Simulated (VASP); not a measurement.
# Lu2SiF2 (P-6m2) in VASP: single point with PBE

Aim: the single point of Lu2SiF2 with PBE.

All numbers are computed with VASP 6.6.1; they aren't measurements. Logs are shortened: lines on timing, memory, paths and dates and some standing lists are left out, and cuts for length are marked.

## (1) The cell of the first run

Symmetry: P-6m2, No. 187, hexagonal system. Conventional cell: a = 4.210 Å, b = 4.210 Å, c = 6.681 Å, α = 90.00°, β = 90.00°, γ = 120.00°. Lu (site symmetry 3m) has 3 Si at 2.87 Å and 6 F at 2.87 to 3.04 Å and 2 Lu at 3.03 to 3.65 Å within 3.8 Å. Within 3.2 Å of Si (site symmetry -6m2) lie 3 F at 2.43 Å and 6 Lu at 2.87 Å. Within 4.3 Å of F (site symmetry -6m2) lie 6 Lu at 3.04 Å and 2 Si at 3.34 Å and 12 F at 4.13 to 4.21 Å. F (site symmetry -6m2) has 3 Si at 2.43 Å and 6 Lu at 2.87 Å within 3.2 Å.

## (2) Single point, PBE

File INCAR:

```
SYSTEM = Lu2SiF2
PREC = Accurate ; ENCUT = 600
EDIFF = 1E-6 ; ISMEAR = 0
SIGMA = 0.1 ; LREAL = .FALSE.
LASPH = .TRUE. ; NELM = 120
ALGO = Normal ; ISIF = 2
LWAVE = .FALSE. ; LCHARG = .TRUE.
GGA = PE ; LELF = .TRUE.
LVHAR = .TRUE. ; NBANDS = 42
GGA_COMPAT = .FALSE.
```

File KPOINTS:

```
regular mesh
0
G
  12 12 6
  0 0 0
```

File POSCAR:

```
Lu2SiF2
1.0
    4.2102693642      0.0000000000      0.0000000000
   -2.1051346821      3.6462002262      0.0000000000
    0.0000000000      0.0000000000      6.6812726262
Lu Si F
2 1 2
Direct
    0.3333333333      0.6666666667      0.7729116064
    0.3333333333      0.6666666667      0.2270883936
    0.6666666667      0.3333333333      0.0000000000
    0.6666666667      0.3333333333      0.5000000000
    0.0000000000      0.0000000000      0.0000000000
```

Potentials or basis: VASP PAW PBE potentials, release 64 (Lu, Si, F).

Command:

```bash
$ cat potpaw_PBE.64/Lu/POTCAR potpaw_PBE.64/Si/POTCAR potpaw_PBE.64/F/POTCAR > POTCAR
$ mpirun -np 1 vasp_std > vasp.out
```

OUTCAR:

```text
SYSTEM = Lu2SiF2
   PREC = Accurate
   ENCUT = 600
   EDIFF = 1E-6
   ISMEAR = 0
   LREAL = .FALSE.
   LASPH = .TRUE.
   NELM = 120
   ISIF = 2
   GGA = PE

 ion  position               nearest neighbor table
   1  0.333  0.667  0.773-   3 2.87   3 2.87   3 2.87   2 3.03   2 3.65
   2  0.333  0.667  0.227-   3 2.87   3 2.87   3 2.87   1 3.03   1 3.65
   3  0.667  0.333  0.000-   5 2.43   5 2.43   5 2.43   2 2.87   1 2.87   2 2.87   1 2.87   1 2.87
                             2 2.87
   4  0.667  0.333  0.500-
   5  0.000  0.000  0.000-   3 2.43   3 2.43   3 2.43

  LATTYP: Found a hexagonal cell.
 ALAT       =     4.2102693642
 C/A-ratio  =     1.5868990908

  Lattice vectors:

 A1 = (   4.2102693642,   0.0000000000,   0.0000000000)
 A2 = (  -2.1051346821,   3.6462002262,   0.0000000000)
 A3 = (   0.0000000000,   0.0000000000,   6.6812726262)

Analysis of symmetry for initial positions (statically):
=====================================================================
 Subroutine PRICEL returns:
 Original cell was already a primitive cell.

 Routine SETGRP: Setting up the symmetry group for a
 hexagonal supercell.

 Subroutine GETGRP returns: Found 12 space group operations
 (whereof 12 operations were pure point group operations)
 out of a pool of 24 trial point group operations.

The static configuration has the point symmetry D_3h.

Analysis of symmetry for dynamics (positions and initial velocities):
=====================================================================
 Subroutine PRICEL returns:
 Original cell was already a primitive cell.

 Routine SETGRP: Setting up the symmetry group for a
 hexagonal supercell.

 Subroutine GETGRP returns: Found 12 space group operations
 (whereof 12 operations were pure point group operations)
 out of a pool of 24 trial point group operations.

The dynamic configuration has the point symmetry D_3h.

 Subroutine INISYM returns: Found 12 space group operations
 (whereof 12 operations are pure point group operations),
 and found     1 'primitive' translations

----------------------------------------------------------------------------------------

                                     Primitive cell

  volume of cell :     102.5675

  direct lattice vectors                    reciprocal lattice vectors
     4.210269364  0.000000000  0.000000000     0.237514495  0.137129057  0.000000000
    -2.105134682  3.646200226  0.000000000     0.000000000  0.274258115  0.000000000
     0.000000000  0.000000000  6.681272626     0.000000000  0.000000000  0.149672084

  length of vectors
     4.210269364  4.210269364  6.681272626     0.274258115  0.274258115  0.149672084

  position of ions in fractional coordinates (direct lattice)
     0.333333333  0.666666667  0.772911606
     0.333333333  0.666666667  0.227088394
     0.666666667  0.333333333  0.000000000
     0.666666667  0.333333333  0.500000000
     0.000000000  0.000000000  0.000000000

  ion indices of the primitive-cell ions
   primitive index   ion index
                 1           1
                 2           2
                 3           3
                 4           4
                 5           5

----------------------------------------------------------------------------------------

 KPOINTS: regular mesh

Automatic generation of k-mesh.
 Grid dimensions read from file:
 generate k-points for:   12   12    6

 Generating k-lattice:

  Cartesian coordinates                     Fractional coordinates (reciprocal lattice)
     0.019792875  0.011427421  0.000000000     0.083333333  0.000000000  0.000000000
     0.000000000  0.022854843  0.000000000     0.000000000  0.083333333  0.000000000
     0.000000000  0.000000000  0.024945347     0.000000000  0.000000000  0.166666667

  Length of vectors
     0.022854843  0.022854843  0.024945347

  Shift w.r.t. Gamma in fractional coordinates (k-lattice)
     0.000000000  0.000000000  0.000000000

 Subroutine IBZKPT returns following result:
 ===========================================

 Found     76 irreducible k-points:

 Following reciprocal coordinates:
            Coordinates               Weight
  0.000000  0.000000  0.000000      1.000000
  0.083333 -0.000000  0.000000      6.000000
  0.166667 -0.000000  0.000000      6.000000
  0.250000 -0.000000  0.000000      6.000000
  0.333333 -0.000000  0.000000      6.000000
  0.416667  0.000000  0.000000      6.000000
[... 16 lines left out ...]
  0.250000 -0.000000  0.166667     12.000000
  0.333333 -0.000000  0.166667     12.000000
 [... further k-points ...]
   k-points           NKPTS =     76   k-points in BZ     NKDIM =     76   number of bands    NBANDS=     42
   number of dos      NEDOS =    301   number of ions     NIONS =      5
   total plane-waves  NPLWV =  69984
   dimension x,y,z NGX =    36 NGY =   36 NGZ =   54
   dimension x,y,z NGXF=    72 NGYF=   72 NGZF=  108
   ions per type =               2   1   2
   NGX,Y,Z   is equivalent  to a cutoff of  14.21, 14.21, 13.44 a.u.
   NGXF,Y,Z  is equivalent  to a cutoff of  28.43, 28.43, 26.87 a.u.
 SYSTEM =  Lu2SiF2
   PREC   = accura    normal or accurate (medium, high low for compatibility)
   ISTART =      0    job   : 0-new  1-cont  2-samecut
   ICHARG =      2    charge: 1-file 2-atom 10-const
   ISPIN  =      1    spin polarized calculation?
   LNONCOLLINEAR =      F non collinear calculations
   LSORBIT =      F    spin-orbit coupling
   LASPH  =      T    aspherical Exc in radial PAW
   ENCUT  =  600.0 eV  44.10 Ry    6.64 a.u.   8.41  8.41 13.34*2*pi/ulx,y,z
   NELM   =    120;   NELMIN=  2; NELMDL= -5     # of ELM steps
   EDIFF  = 0.1E-05   stopping-criterion for ELM
   LREAL  =      F    real-space projection
   EDIFFG = 0.1E-04   stopping-criterion for IOM
   NSW    =      0    number of steps for IOM
   IBRION =     -1    ionic relax: 0-MD 1-quasi-New 2-CG
   NFREE  =      0    steps in history (QN), initial steepest desc. (CG)
   ISIF   =      2    stress and relaxation
   ISYM   =      2    0-nonsym 1-usesym 2-fastsym
   POTIM  = 0.5000    time-step for ionic-motion
   TEBEG  =    0.0;   TEEND  =   0.0 temperature during run
   PSTRESS=    0.0 pullay stress
   NELECT =      68.0000    total number of electrons
   NUPDOWN=      -1.0000    fix difference up-down
   EMIN   =  10.00;   EMAX   =-10.00  energy-range for DOS
   EFERMI =   0.00;   METHOD = LEGACY
   ISMEAR =     0;   SIGMA  =   0.10  broadening in eV -4-tet -1-fermi 0-gaus
   EFERMI_NEDOS =   21; number of points for ismear=-14 and -15
   IALGO  =     38    algorithm
   IMIX   =      4    mixing-type and parameters
     AMIX     =   0.40;   BMIX     =  1.00
     AMIX_MAG =   1.60;   BMIX_MAG =  1.00
  volume/ion in A,a.u.               =      20.51       138.43
  Fermi-wavevector in a.u.,A,eV,Ry     =   1.427495  2.697574 27.725164  2.037742
  Thomas-Fermi vector in A             =   2.547658
   LORBIT       =      0    0 simple, 1 ext, 2 COOP (PROOUT), +10 PAW based schemes
   GGA     = PE    functional components
   LHFCALC =     F    Hartree Fock is set to
   AEXX    =    0.0000 exact exchange contribution
   IVDW    =     0    specifies the selected vdW correction
   LEPSILON=     F    determine dielectric tensor
   LRPA    =     F    only Hartree local field effects (RPA)
 non-spin polarized calculation
 Gauss-broadening in eV      SIGMA  =   0.10
  energy-cutoff  :      600.00
  volume of cell :      102.57
 maximum number of plane-waves:      3483
 NGX is ok and might be reduce to    36

 number of electron      68.0000025 magnetization

 Free energy of the ion-electron system (eV)
  ---------------------------------------------------
  ext. energy  EPLUGINS =         0.00000000
  ---------------------------------------------------
  free energy    TOTEN  =       -23.60300650 eV

  energy without entropy =      -23.59107689  energy(sigma->0) =      -23.59704169

 E-fermi :   3.2312     XC(G=0):  -9.7819

 val. band max:        3.2309996278   @ k =   0.3333   0.0833   0.5000
 cond. band min:       3.2626392594   @ k =   0.4167   0.0833   0.3333
 fundamental gap:      0.0316396316
 Fermi energy:         3.2311531845

 k-point     1 :       0.0000    0.0000    0.0000
  band No.  band energies     occupation
      1     -53.9001      2.00000
      2     -53.8725      2.00000
      3     -24.8178      2.00000
      4     -24.5528      2.00000
      5     -24.5528      2.00000
      6     -24.4958      2.00000
[... 34 lines left out ...]
     41       7.4958      0.00000
     42       7.4958      0.00000

 k-point     2 :       0.0833   -0.0000    0.0000
  band No.  band energies     occupation
      1     -53.9000      2.00000
      2     -53.8725      2.00000
      3     -24.8160      2.00000
      4     -24.5578      2.00000
      5     -24.5537      2.00000
      6     -24.4988      2.00000
[... 34 lines left out ...]
     41       7.4048      0.00000
     42       7.4773      0.00000

 k-point     3 :       0.1667   -0.0000    0.0000
  band No.  band energies     occupation
      1     -53.8998      2.00000
      2     -53.8723      2.00000
      3     -24.8111      2.00000
      4     -24.5716      2.00000
      5     -24.5561      2.00000
      6     -24.5071      2.00000
[... 34 lines left out ...]
     41       7.2831      0.00000
     42       7.4454      0.00000

 k-point     4 :       0.2500   -0.0000    0.0000
  band No.  band energies     occupation
      1     -53.8995      2.00000
      2     -53.8721      2.00000
      3     -24.8042      2.00000
      4     -24.5902      2.00000
      5     -24.5594      2.00000
      6     -24.5183      2.00000
[... 844 lines left out ...]
     41       6.8998      0.00000
     42       7.1161      0.00000

 k-point    23 :       0.2500   -0.0000    0.1667
  band No.  band energies     occupation
      1     -53.8990      2.00000
      2     -53.8726      2.00000
      3     -24.7881      2.00000
      4     -24.5881      2.00000
      5     -24.5578      2.00000
      6     -24.5205      2.00000
[... 34 lines left out ...]
     41       6.8111      0.00000
     42       7.0967      0.00000

 k-point    24 :       0.3333   -0.0000    0.1667
  band No.  band energies     occupation
      1     -53.8987      2.00000
      2     -53.8724      2.00000
      3     -24.7813      2.00000
      4     -24.6064      2.00000
      5     -24.5611      2.00000
      6     -24.5320      2.00000
[... 34 lines left out ...]
     41       6.7294      0.00000
     42       7.0938      0.00000

 [... further k-points ...]

------------------------ aborting loop because EDIFF is reached ----------------------------------------

  FORCE on cell =-STRESS in cart. coord.  units (eV):
  Direction    XX          YY          ZZ          XY          YZ          ZX
  --------------------------------------------------------------------------------------
  -------------------------------------------------------------------------------------
  Total       -0.0168057     -0.0168057      0.0286977     -0.0000000      0.0000000      0.0000000
  in kB       -0.2625172     -0.2625172      0.4482790     -0.0000000      0.0000000      0.0000000
  external PRESSURE =      -0.0255852 kB  Pullay stress =       0.0000000 kB

 VOLUME and BASIS-vectors are now :
 -----------------------------------------------------------------------------
  energy-cutoff  :      600.00
  volume of cell :      102.57
      direct lattice vectors                 reciprocal lattice vectors
     4.210269364  0.000000000  0.000000000     0.237514495  0.137129057  0.000000000
    -2.105134682  3.646200226  0.000000000     0.000000000  0.274258115  0.000000000
     0.000000000  0.000000000  6.681272626     0.000000000  0.000000000  0.149672084

 POSITION                                       TOTAL-FORCE (eV/Angst)
 -----------------------------------------------------------------------------------
     -0.00000      2.43080      5.16403         0.000000     -0.000000     -0.032504
     -0.00000      2.43080      1.51724         0.000000     -0.000000      0.032504
      2.10513      1.21540      0.00000        -0.000000     -0.000000      0.000000
      2.10513      1.21540      3.34064        -0.000000     -0.000000      0.000000
      0.00000      0.00000      0.00000        -0.000000      0.000000      0.000000
 -----------------------------------------------------------------------------------
    total drift:                                0.000001     -0.000000     -0.000000

  FREE ENERGIE OF THE ION-ELECTRON SYSTEM (eV)
  ---------------------------------------------------
  free  energy   TOTEN  =       -23.6030065001 eV

  energy  without entropy=      -23.5910768857  energy(sigma->0) =      -23.59704169
```

Wall time 6.9 min (1 thread of Intel Xeon (Emerald Rapids), shared host); peak memory 0.51 GiB.

What came out:

- Free energy: -23.6030 eV
- Pressure: 0.0 GPa
- Largest force: 0.033 eV/Å
- Band gap on the k mesh: zero (bands 34 and 35 overlap by 1.18 eV)

Forces on the atoms (eV/Å):
```
Lu   0.000  0.000 -0.033
Lu   0.000  0.000  0.033
Si   0.000  0.000  0.000
F    0.000  0.000  0.000
F    0.000  0.000  0.000
```

Levels at points of the mesh, in eV from the Fermi level:
| k point | band 30 | band 31 | band 32 | band 33 | band 34 | band 35 | band 36 | band 37 | band 38 | band 39 |
| --- | --- | --- | --- | --- | --- | --- | --- | --- | --- | --- |
| (0.00, 0.00, 0.00) | -5.16 | -5.16 | -1.27 | -1.19 | -0.93 | -0.93 | -0.09 | 1.60 | 1.60 | 2.57 |
| (0.50, 0.00, 0.00) | -5.28 | -4.36 | -1.86 | -1.18 | 0.12 | 0.13 | 0.71 | 2.23 | 2.32 | 3.32 |
| (0.00, 0.00, 0.50) | -5.20 | -4.94 | -2.45 | -0.81 | -0.81 | 0.14 | 0.55 | 1.58 | 1.58 | 2.55 |
| (0.50, 0.00, 0.50) | -5.28 | -4.20 | -1.69 | -1.50 | 0.24 | 0.90 | 0.96 | 1.16 | 2.50 | 2.73 |

Caveat: spin-orbit coupling is left out, which moves the levels of the heavy elements.

The gap in the log of VASP goes by the Fermi energy; the results here count the filled bands.